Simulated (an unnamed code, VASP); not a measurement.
One calculation of CdSe, two programs

```
Cd Se
1.0
     0.00000    3.00397    3.00397
     3.00397    0.00000    3.00397
     3.00397    3.00397    0.00000
Cd Se
1 1
Direct
  0.00000 0.00000 0.00000
  0.25000 0.25000 0.25000
```

Alike in both runs: functional LDA; k mesh 10 × 10 × 10; occupations gaussian, width 0.01 eV; no spin polarisation.

The unnamed code relaxed the structure, and its values are those at the end. VASP's run is a single point on that final structure, the one shown.

|  | VASP | unnamed code |
| --- | --- | --- |
| version | VASP 6.6.1 | unnamed code |
| potentials or method | VASP PAW LDA potentials, release 64 (Cd, Se), cutoff 520 eV | scalar-relativistic, plane waves, PAW |
| valence electrons in the cell | 18 | 36 |

```csv
,VASP,unnamed code,unnamed code less VASP
gap on the k mesh at the Fermi level (eV),0.44,0.41,-0.033
least direct gap on the mesh (eV),0.44,0.41,-0.033
pressure (GPa),0.5,0.0,-0.49
```

LDA's correlation is that of Perdew and Zunger in VASP and of Perdew and Wang (1992) in the unnamed code. VASP's potentials hold 18 valence electrons a cell and the unnamed code's 36, so a difference there can come from the potentials and not from the codes.

How long it took:

|  | unnamed code | VASP |
| --- | --- | --- |
| wall time | 12 s | not given |
| run on | 2 threads | 1 core |
| processor | AMD EPYC 7R43 (Zen 3) | Intel Xeon Platinum 8559C (Emerald Rapids) |
| launch command | `dft run input.yaml --threads 2 --pin off --max-ram 6144MiB --backend cpu --events-out ev --progress --plain --runs-dir out` | `mpirun -np 1 vasp_std > vasp.out` |

Each run was timed once on a shared host, so it is rough. The unnamed code's time covers its whole relaxation, of 5 steps. The unnamed code was a development build. These times show the scale of the cost.
